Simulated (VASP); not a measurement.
A run of VASP 6.6.1:

INCAR

```
SYSTEM = BeS3
PREC = Accurate ; ENCUT = 600
EDIFF = 1E-6 ; ISMEAR = 0
SIGMA = 0.1 ; LREAL = .FALSE.
LASPH = .TRUE. ; NELM = 120
ALGO = Normal ; ISIF = 2
LWAVE = .FALSE. ; LCHARG = .FALSE.
GGA = PE ; NBANDS = 18
GGA_COMPAT = .FALSE.
```

KPOINTS

```
Automatic mesh
0
G
  4 4 4
  0 0 0
```

Contents of POSCAR:

```
BeS3
1.0
    0.0000000000      3.0494815187      3.0494815187
    3.0494815187      0.0000000000      3.0494815187
    3.0494815187      3.0494815187      0.0000000000
Be S
1 3
Direct
    0.0000000000      0.0000000000      0.0000000000
    0.5000000000      0.5000000000      0.5000000000
    0.2500000000      0.2500000000      0.2500000000
    0.7500000000      0.7500000000      0.7500000000
```

Potentials or basis: VASP PAW PBE potentials, release 64 (Be, S).

Run with:

```console
$ cat potpaw_PBE.64/Be/POTCAR potpaw_PBE.64/S/POTCAR > POTCAR
$ mpirun -np 1 vasp_std > vasp.out
```

Hardware: 1 thread of Intel Xeon 8259CL (shared host).

**Question.** Estimate the wall time of this run.

**Answer.** Run time: 17 s on 1 thread of Intel Xeon 8259CL, with other jobs on the host, peak memory 0.19 GiB. Counts: scf iterations 13, k points 8.
